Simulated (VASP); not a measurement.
PbSe2: single point with PBE

Crystal: PbSe2.

```
Pb Se
1.0
     0.00000    3.53633    3.53633
     3.53633    0.00000    3.53633
     3.53633    3.53633    0.00000
Pb Se
1 2
Cartesian
  0.0000 0.0000 0.0000
  1.7682 1.7682 1.7682
  5.3045 5.3045 5.3045
```

```
Program             : VASP 6.6.1
Task                : single point
Functional          : PBE
Potentials or basis : VASP PAW PBE potentials, release 64 (Pb_d, Se)
Cutoff              : 500 eV
k mesh              : 6 × 6 × 6
Occupations         : fermi-dirac, width 0.02 eV
Spin                : no spin polarisation
```

```yaml
Pressure: 0.9 GPa
Band_gap_on_the_k_mesh: zero (bands 13 and 14 overlap by 1.42 eV)
```

Levels at points of the mesh, in eV from the Fermi level:
```csv
k point,band 10,band 11,band 12,band 13,band 14,band 15,band 16,band 17
"(0.00, 0.00, 0.00)",-2.20,-2.20,-1.03,-1.03,-1.03,2.43,2.43,2.43
"(0.50, 0.00, 0.00)",-2.55,-2.46,-1.50,-1.50,0.49,4.31,4.31,5.46
"(0.50, 0.50, 0.00)",-3.85,-1.35,0.32,0.32,0.63,2.81,5.55,5.55
```

Run time: 26 s on 1 thread of Intel Xeon 8481C, on a shared host, peak memory 0.21 GiB.

Caveat: the structure was generated, so it needn't be the stable form of PbSe2; spin-orbit coupling is left out, which moves the levels of the heavy elements.
